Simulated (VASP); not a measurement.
# Mg3HO3 in VASP: single point with PBE

Aim: the single point of Mg3HO3 with PBE.

Program: VASP 6.6.1. These are calculated values, not measurements. Logs are shortened: lines on timing, memory, paths and dates and some standing lists are left out, and cuts for length are marked.

**1. The cell of the first run**

The cell holds a slab with vacuum, 7 atoms: a = 2.980 Å, b = 2.980 Å, c = 22.000 Å, α = 90.00°, β = 90.00°, γ = 90.00°.

**2. Single point, PBE, collinear spin, ferromagnetic start**

Input file INCAR:

```
PREC     = Accurate       # precision mode
ENCUT    = 520            # plane-wave cutoff, eV
EDIFF    = 1E-6           # SCF threshold, eV
ISMEAR   = -1             # smearing method
SIGMA    = 0.02           # smearing width, eV
LREAL    = False          # projectors in reciprocal space
LASPH    = True           # aspherical terms in the spheres
NELM     = 200            # most SCF steps
ALGO     = Normal         # electronic algorithm
ISIF     = 2              # what is computed and relaxed
LWAVE    = False          # write WAVECAR
LCHARG   = True           # write CHGCAR
ISPIN    = 2              # spin polarisation
MAGMOM   = 0 0 0 0 0 0 1  # initial moments
LORBIT   = 11             # projections on sites
GGA      = PE             # functional
LELF     = True           # ELF
LVHAR    = True         
NBANDS   = 26             # bands
GGA_COMPAT= False        
NELMDL   = -8
```

Input file KPOINTS:

```
Automatic mesh
0
Gamma
  4 4 1
```

Input file POSCAR:

```
Mg3HO3
1.0
    2.9800000000      0.0000000000      0.0000000000
    0.0000000000      2.9800000000      0.0000000000
    0.0000000000      0.0000000000     22.0000000000
Mg O H
3 3 1
Direct
    0.0000000000      0.0000000000      0.1542272727
    0.5000000000      0.5000000000      0.2500000000
    0.0000000000      0.0000000000      0.3457727273
    0.5000000000      0.5000000000      0.1542272727
    0.0000000000      0.0000000000      0.2500000000
    0.5000000000      0.5000000000      0.3457727273
    0.0000000000      0.0000000000      0.5775909091
```

Potentials or basis: VASP PAW PBE potentials, release 64 (Mg, O, H).

Started as:

```console
$ cat potpaw_PBE.64/Mg/POTCAR potpaw_PBE.64/O/POTCAR potpaw_PBE.64/H/POTCAR > POTCAR
$ mpirun -np 1 vasp_std > vasp.out
```

OUTCAR:

```text
PREC = Accurate
   ENCUT = 520
   EDIFF = 1E-6
   ISMEAR = -1
   LREAL = False
   LASPH = True
   NELM = 200
   ISIF = 2
   ISPIN = 2
   LORBIT = 11
   GGA = PE
   NELMDL = -8

 ion  position               nearest neighbor table
   1  0.000  0.000  0.154-   5 2.11   4 2.11   4 2.11   4 2.11   4 2.11   2 2.98   2 2.98   2 2.98
                             2 2.98
   2  0.500  0.500  0.250-   4 2.11   6 2.11   5 2.11   5 2.11   5 2.11   5 2.11   3 2.98   3 2.98
                             1 2.98   3 2.98   1 2.98   1 2.98   3 2.98   1 2.98
   3  0.000  0.000  0.346-   5 2.11   6 2.11   6 2.11   6 2.11   6 2.11   2 2.98   2 2.98   2 2.98
                             2 2.98
   4  0.500  0.500  0.154-   2 2.11   1 2.11   1 2.11   1 2.11   1 2.11
   5  0.000  0.000  0.250-   1 2.11   3 2.11   2 2.11   2 2.11   2 2.11   2 2.11
   6  0.500  0.500  0.346-   2 2.11   3 2.11   3 2.11   3 2.11   3 2.11
   7  0.000  0.000  0.578-

  LATTYP: Found a simple tetragonal cell.
 ALAT       =     2.9800000000
 C/A-ratio  =     7.3825503356

  Lattice vectors:

 A1 = (   2.9800000000,   0.0000000000,   0.0000000000)
 A2 = (   0.0000000000,   2.9800000000,   0.0000000000)
 A3 = (   0.0000000000,   0.0000000000,  22.0000000000)

Analysis of symmetry for initial positions (statically):
=====================================================================
 Subroutine PRICEL returns:
 Original cell was already a primitive cell.

 Routine SETGRP: Setting up the symmetry group for a
 simple tetragonal supercell.

 Subroutine GETGRP returns: Found  8 space group operations
 (whereof  8 operations were pure point group operations)
 out of a pool of 16 trial point group operations.

The static configuration has the point symmetry C_4v.

Analysis of symmetry for dynamics (positions and initial velocities):
=====================================================================
 Subroutine PRICEL returns:
 Original cell was already a primitive cell.

 Routine SETGRP: Setting up the symmetry group for a
 simple tetragonal supercell.

 Subroutine GETGRP returns: Found  8 space group operations
 (whereof  8 operations were pure point group operations)
 out of a pool of 16 trial point group operations.

The dynamic configuration has the point symmetry C_4v.

Analysis of structural, dynamic, and magnetic symmetry:
=====================================================================
 Subroutine PRICEL returns:
 Original cell was already a primitive cell.

 Routine SETGRP: Setting up the symmetry group for a
 simple tetragonal supercell.
[... 135 lines left out ...]

 Free energy of the ion-electron system (eV)
  ---------------------------------------------------
  ext. energy  EPLUGINS =         0.00000000
  ---------------------------------------------------
  free energy    TOTEN  =       -35.81366275 eV

  energy without entropy =      -35.81366275  energy(sigma->0) =      -35.81366275

 E-fermi :  -1.9190     XC(G=0):  -4.0060

 val. band max:       -2.4195085007   @ k =   0.0000   0.0000   0.0000
 cond. band min:       0.7867168580   @ k =   0.0000   0.0000   0.0000
 fundamental gap:      3.2062253587
 Fermi energy:        -1.9190454563

 spin component 1

 k-point     1 :       0.0000    0.0000    0.0000
  band No.  band energies     occupation
      1     -19.2358      1.00000
      2     -18.5303      1.00000
      3     -18.0746      1.00000
      4      -6.2176      1.00000
      5      -5.7466      1.00000
      6      -4.4334      1.00000
[... 151 lines left out ...]
     23       8.6639      0.00000
     24       9.2148      0.00000
 Fermi energy:        -1.9190454563

 spin component 2

 k-point     1 :       0.0000    0.0000    0.0000
  band No.  band energies     occupation
      1     -19.2357      1.00000
      2     -18.5301      1.00000
      3     -18.0745      1.00000
      4      -5.7469      1.00000
      5      -4.4342      1.00000
      6      -3.4024      1.00000
[... 151 lines left out ...]
     23      10.0392      0.00000
     24      10.2709      0.00000
 [bands above 24 left out]

------------------------ aborting loop because EDIFF is reached ----------------------------------------

  FORCE on cell =-STRESS in cart. coord.  units (eV):
  Direction    XX          YY          ZZ          XY          YZ          ZX
  --------------------------------------------------------------------------------------
  -------------------------------------------------------------------------------------
  Total       -2.3466839     -2.3466839      0.8514466      0.0000000      0.0000000      0.0000000
  in kB      -19.2446482    -19.2446482      6.9825296      0.0000000      0.0000000      0.0000000
  external PRESSURE =     -10.5022556 kB  Pullay stress =       0.0000000 kB

 VOLUME and BASIS-vectors are now :
 -----------------------------------------------------------------------------
  energy-cutoff  :      520.00
  volume of cell :      195.37
      direct lattice vectors                 reciprocal lattice vectors
     2.980000000  0.000000000  0.000000000     0.335570470  0.000000000  0.000000000
     0.000000000  2.980000000  0.000000000     0.000000000  0.335570470  0.000000000
     0.000000000  0.000000000 22.000000000     0.000000000  0.000000000  0.045454545

 POSITION                                       TOTAL-FORCE (eV/Angst)
 -----------------------------------------------------------------------------------
      0.00000      0.00000      3.39300         0.000000     -0.000000      0.345323
      1.49000      1.49000      5.50000        -0.000000     -0.000000     -0.000000
      0.00000      0.00000      7.60700        -0.000000     -0.000000     -0.343638
      1.49000      1.49000      3.39300        -0.000000      0.000000     -0.567926
      0.00000      0.00000      5.50000        -0.000000     -0.000000     -0.000122
      1.49000      1.49000      7.60700        -0.000000     -0.000000      0.567396
      0.00000      0.00000     12.70700        -0.000000     -0.000000     -0.001032
 -----------------------------------------------------------------------------------
    total drift:                               -0.000000     -0.000000     -0.000250

  FREE ENERGIE OF THE ION-ELECTRON SYSTEM (eV)
  ---------------------------------------------------
  free  energy   TOTEN  =       -35.8136627524 eV

  energy  without entropy=      -35.8136627524  energy(sigma->0) =      -35.81366275

 total charge

# of ion       s       p       d       tot
------------------------------------------
    1        0.144   0.157   0.066   0.367
    2        0.150   0.180   0.079   0.409
    3        0.144   0.157   0.066   0.367
    4        1.542   3.508   0.000   5.051
    5        1.542   3.559   0.000   5.101
    6        1.542   3.508   0.000   5.051
    7        0.384   0.000   0.000   0.385
--------------------------------------------------
tot          5.448  11.071   0.211  16.730

 magnetization (x)

# of ion       s       p       d       tot
------------------------------------------
    1        0.000   0.000   0.000   0.000
    2        0.000   0.000   0.000   0.000
    3       -0.000  -0.000  -0.000  -0.000
    4        0.000   0.000   0.000   0.000
    5        0.000   0.000   0.000   0.000
    6        0.000   0.000   0.000   0.000
    7        0.384   0.000   0.000   0.385
--------------------------------------------------
tot          0.384   0.000   0.000   0.385
```

OSZICAR:

```text
N       E                     dE             d eps       ncg     rms          rms(c)
DAV:   1     0.183790611435E+03    0.18379E+03   -0.97857E+03   624   0.748E+02
DAV:   2    -0.152348484198E+02   -0.19903E+03   -0.18770E+03   832   0.190E+02
[... 29 lines left out ...]
DAV:  32    -0.358136424796E+02   -0.14092E-04   -0.16011E-06   584   0.272E-03    0.366E-05
DAV:  33    -0.358136559530E+02   -0.13473E-04   -0.72345E-07   620   0.188E-03    0.403E-05
DAV:  34    -0.358136579235E+02   -0.19705E-05   -0.17432E-07   572   0.901E-04    0.241E-05
DAV:  35    -0.358136615157E+02   -0.35922E-05   -0.22471E-07   594   0.951E-04    0.146E-05
DAV:  36    -0.358136627949E+02   -0.12791E-05   -0.47602E-08   550   0.483E-04    0.993E-06
DAV:  37    -0.358136627524E+02    0.42444E-07   -0.12763E-07   536   0.659E-04
   1 F= -.35813663E+02 E0= -.35813663E+02  d E =-.178009E-11  mag=     1.0000
```

stdout:

```text
POSCAR found type information on POSCAR MgO H
 POSCAR found :  3 types and       7 ions
 scaLAPACK will be used
 LDA part: xc-table for (Slater+PW92), standard interpolation
 POSCAR, INCAR and KPOINTS ok, starting setup
 FFT: planning ... GRIDC
 FFT: planning ... GRID_SOFT
 FFT: planning ... GRID
 WAVECAR not read
 entering main loop
```

It took 4 min on 1 thread of AMD EPYC 7R13, shared host; peak memory 0.36 GiB.

What came out:

| Quantity | Value |
| --- | --- |
| Free energy | -35.8137 eV |
| Largest force | 0.568 eV/Å |
| Band gap on the k mesh | 3.21 eV, direct |
| Net moment | 1.00 μB per cell |
| Site moments | Mg +0.00, -0.00; O +0.00; H +0.39 μB |
| Valence electrons inside the program's atomic spheres | Mg 0.37, 0.41; O 5.05, 5.10; H 0.39 |

Forces in eV/Å, atoms in the order of the input:
```
Mg   0.000  0.000  0.345
Mg   0.000  0.000  0.000
Mg   0.000  0.000 -0.344
O    0.000  0.000 -0.568
O    0.000  0.000  0.000
O    0.000  0.000  0.567
H    0.000  0.000 -0.001
```

Caveat: the k points lie up to 0.53 Å⁻¹ apart.
